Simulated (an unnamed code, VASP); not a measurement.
# One calculation of InSe2, two programs

```xyz
6
Lattice="4.1435 0.0000 0.0000 0.0000 4.1435 0.0000 0.0000 0.0000 8.4166" Properties=species:S:1:pos:R:3 pbc="T T T"
In    0.0000    2.0717    5.9348
In    2.0717    0.0000    2.4818
Se    0.0000    2.0717    3.0889
Se    2.0717    0.0000    5.3277
Se    0.0000    0.0000    0.0000
Se    2.0717    2.0717    0.0000
```

Alike in both runs: task single point; functional PBEsol; k mesh 12 × 12 × 6; occupations gaussian, width 0.15 eV; no spin polarisation.

|  | VASP | unnamed code |
| --- | --- | --- |
| version | VASP 6.6.1 | unnamed code |
| potentials or method | VASP PAW PBE potentials, release 64 (In_d, Se) | scalar-relativistic, plane waves, PAW |
| plane-wave cutoff (eV) | 500 | 420 |
| valence electrons in the cell | 50 | 90 |

|  | VASP | unnamed code | unnamed code less VASP |
| --- | --- | --- | --- |
| gap on the k mesh at the Fermi level (eV) | none | none | - |
| pressure (GPa) | -5.2 | -5.3 | -0.06 |
| traceless stress, the component that is largest in VASP (GPa) | 5.03 | 5.01 | -0.019 |
| rms of the force components (eV/Å) | 0.152 | 0.153 | +0.0008 |

VASP's potentials were made for PBE, not for PBEsol, and the unnamed code warns of the same on its side. Atom by atom the forces differ by 0.001 eV/Å (rms over components). A gap of «none» marks a metal or a gap that the smearing closes. The functional is the same, so the differences come from potentials, cutoffs and numerics. VASP's potentials hold 50 valence electrons a cell and the unnamed code's 90, so a difference there can come from the potentials and not from the codes.

Cost of the runs:

|  | VASP | unnamed code |
| --- | --- | --- |
| wall time | not given | 33 s |
| run on | 1 core | 4 threads |
| processor | virtual AMD Turin | Arm Neoverse N1 |
| launch command | `mpirun -np 1 vasp_std > vasp.out` | `dft run input.yaml --threads 4 --pin off --max-ram 8192MiB --backend cpu --events-out ev --progress --plain --runs-dir out` |

Each time is that of a single run on a host shared with other jobs, which can slow it. A run may also have computed things that aren't shown. The unnamed code was a development build.
